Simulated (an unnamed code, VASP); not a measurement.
# Ge in VASP and in the unnamed code

INCAR

```
ALGO = Normal ; EDIFF = 1E-7
ENCUT = 520 ; ISIF = 2
ISMEAR = -1 ; LASPH = True
LCHARG = True ; LELF = True
LREAL = False ; LVHAR = True
LWAVE = False ; NBANDS = 28
NELM = 60 ; PREC = Accurate
SIGMA = 0.1
```

KPOINTS

```
k-points
0
Gamma
  9 9 13
```

Contents of POSCAR:

```
Ge
1.0
    4.7299630432      0.0000000000      0.0000000000
   -2.3649815216      4.0962681543      0.0000000000
    0.0000000000      0.0000000000      2.6724924332
Ge
3
Direct
    1.0000000000      0.0000000000      1.0000000000
    0.3333333333      0.6666666667      0.5000000000
    0.6666666667      0.3333333333      0.5000000000
```

Input for the unnamed code:

```yaml
crystal:
  lattice:
    - [4.7299630432, 0.0, 0.0]
    - [-2.3649815216, 4.0962681543, 0.0]
    - [0.0, 0.0, 2.6724924332]
  atoms:
    - { symbol: Ge, position: [1.0, 0.0, 1.0] }
    - { symbol: Ge, position: [0.3333333333, 0.6666666667, 0.5] }
    - { symbol: Ge, position: [0.6666666667, 0.3333333333, 0.5] }
hamiltonian:
  xc: lda
  pseudopotentials:
    kind: paw
    paw:
      Ge: "pseudopotentials/Ge.paw"
basis:
  ecutwfc: 420
  fft_grid_basis: typed
kpoints:
  mp_grid: { grid: [9, 9, 13], shift: [0, 0, 0] }
magnetization:
  spin_polarized: false
scf:
  occupations: { method: fermi_dirac, width: 0.1 }
  lower_state_search: "off"
output:
  stress: true
```

Alike in both runs: task single point; functional LDA; k mesh 9 × 9 × 13; occupations fermi-dirac, width 0.1 eV; no spin polarisation.

|  | VASP | unnamed code |
| --- | --- | --- |
| version | VASP 6.6.1 | unnamed code |
| potentials or method | VASP PAW LDA potentials, release 64 (Ge_d), cutoff 520 eV | plane waves (420 eV) with PAW, scalar-relativistic |
| valence electrons in the cell | 42 | 42 |

VASP gave:

```
pressure (GPa)                                                : 3.6
traceless stress, the component that is largest in VASP (GPa) : 4.52
```

What did the unnamed code give for the same quantities?

Pressure (GPa): 3.5; traceless stress, the component that is largest in VASP (GPa): 4.51.

LDA's correlation is that of Perdew and Zunger in VASP and of Perdew and Wang (1992) in the unnamed code.

How long it took:

|  | VASP | unnamed code |
| --- | --- | --- |
| wall time | not given | 3.6 s |
| run on | 1 core | 2 threads |
| processor | Intel Xeon Platinum 8259CL (Skylake/Cascade Lake) | Arm Neoverse V1 |
| launch command | `mpirun -np 1 vasp_std > vasp.out` | not recorded |

Each time is that of a single run on a host shared with other jobs, which can slow it. A time includes anything else that the run computed. The unnamed code was a development build. These times show the scale of the cost.
